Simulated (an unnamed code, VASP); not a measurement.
**Sr3Hf4O11 in VASP and in the unnamed code**

```
Hf O Sr
1.0
     4.10635    0.00000    0.00000
     0.00000    4.10635    0.00000
     0.00000    0.00000   26.31905
Hf O Sr
4 11 3
Direct
  0.50000 0.50000 0.27035
  0.50000 0.50000 0.42268
  0.50000 0.50000 0.57732
  0.50000 0.50000 0.72965
  0.00000 0.50000 0.26971
  0.50000 0.00000 0.26971
  0.50000 0.50000 0.34376
  0.00000 0.50000 0.42233
  0.50000 0.00000 0.42233
  0.50000 0.50000 0.50000
  0.00000 0.50000 0.57767
  0.50000 0.00000 0.57767
  0.50000 0.50000 0.65624
  0.00000 0.50000 0.73029
  0.50000 0.00000 0.73029
  0.00000 0.00000 0.33851
  0.00000 0.00000 0.50000
  0.00000 0.00000 0.66149
```

Alike in both runs: functional PBEsol; k mesh 4 × 4 × 1; occupations gaussian, width 0.03 eV; no spin polarisation.

The unnamed code relaxed the structure, and its values are those at the end. VASP's run is a single point on that final structure, the one shown.

|  | VASP | unnamed code |
| --- | --- | --- |
| version | VASP 6.6.1 | unnamed code |
| potentials or method | VASP PAW PBE potentials, release 64 (Hf_pv, O, Sr_sv) | scalar-relativistic, plane waves, PAW |
| plane-wave cutoff (eV) | 520 | 420 |
| valence electrons in the cell | 136 | 200 |

|  | VASP | unnamed code | unnamed code less VASP |
| --- | --- | --- | --- |
| gap on the k mesh at the Fermi level (eV) | 3.35 | 3.39 | +0.045 |
| least direct gap on the mesh (eV) | 3.87 | 3.82 | -0.052 |
| rms of the force components (eV/Å) | 0.025 | 0.007 | -0.0186 |

VASP's potentials were made for PBE, not for PBEsol, and the unnamed code warns of the same on its side. VASP's potentials hold 136 valence electrons a cell and the unnamed code's 200, so a difference there can come from the potentials and not from the codes.

Neither program's run includes spin-orbit coupling.

How long it took:

- unnamed code: 12 s of wall time on 4 threads of an AMD EPYC 9R45 (Zen 5), started by `dft run input.yaml --threads 4 --pin off --max-ram 10240MiB --backend cpu --events-out ev --progress --plain --runs-dir out`.

Each run was timed once on a shared host, so it is rough. The unnamed code's time covers its whole relaxation, of 4 steps. The unnamed code was a development build. These times show the scale of the cost.
